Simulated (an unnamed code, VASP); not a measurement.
## One calculation of SnO, two programs

```xyz
4
Lattice="3.8682 0.0000 0.0000 0.0000 3.8682 0.0000 0.0000 0.0000 5.0673" Properties=species:S:1:pos:R:3 pbc="T T T"
Sn    0.0000    1.9341    1.1591
Sn    1.9341    0.0000    3.9082
O     0.0000    0.0000    0.0300
O     1.9341    1.9341   -0.0300
```

Change from the starting cell: mode 9 (326.6 1/cm) frozen in, largest displacement +0.030 Å.

Alike in both runs: task single point; functional PBE; k mesh 10 × 10 × 8; occupations gaussian, width 0.05 eV; no spin polarisation.

|  | VASP | unnamed code |
| --- | --- | --- |
| version | VASP 6.6.1 | unnamed code |
| potentials or method | VASP PAW PBE potentials, release 64 (Sn_d, O) | scalar-relativistic, plane waves, PAW |
| plane-wave cutoff (eV) | 520 | 420 |
| valence electrons in the cell | 40 | 40 |

|  | VASP | unnamed code | unnamed code less VASP |
| --- | --- | --- | --- |
| gap on the k mesh at the Fermi level (eV) | 0.50 | 0.50 | -0.006 |
| least direct gap on the mesh (eV) | 1.91 | 1.94 | +0.030 |
| pressure (GPa) | 0.2 | 0.0 | -0.18 |
| traceless stress, the component that is largest in VASP (GPa) | -0.80 | -0.75 | +0.045 |
| rms of the force components (eV/Å) | 0.086 | 0.077 | -0.0092 |

Atom by atom the forces differ by 0.031 eV/Å (rms over components). With one functional, cell and mesh, what is left measures potentials, basis and numerics.

Cost of the runs:

- unnamed code: 23 s of wall time on 2 threads of an Intel Xeon at 2.5 GHz (Skylake/Cascade Lake), started by `dft run input.yaml --threads 2 --pin off --max-ram 5120MiB --backend cpu --events-out ev --progress --plain --runs-dir out`.

Each run was timed once on a shared host, so it is rough. A time includes anything else that the run computed. The unnamed code was a development build.
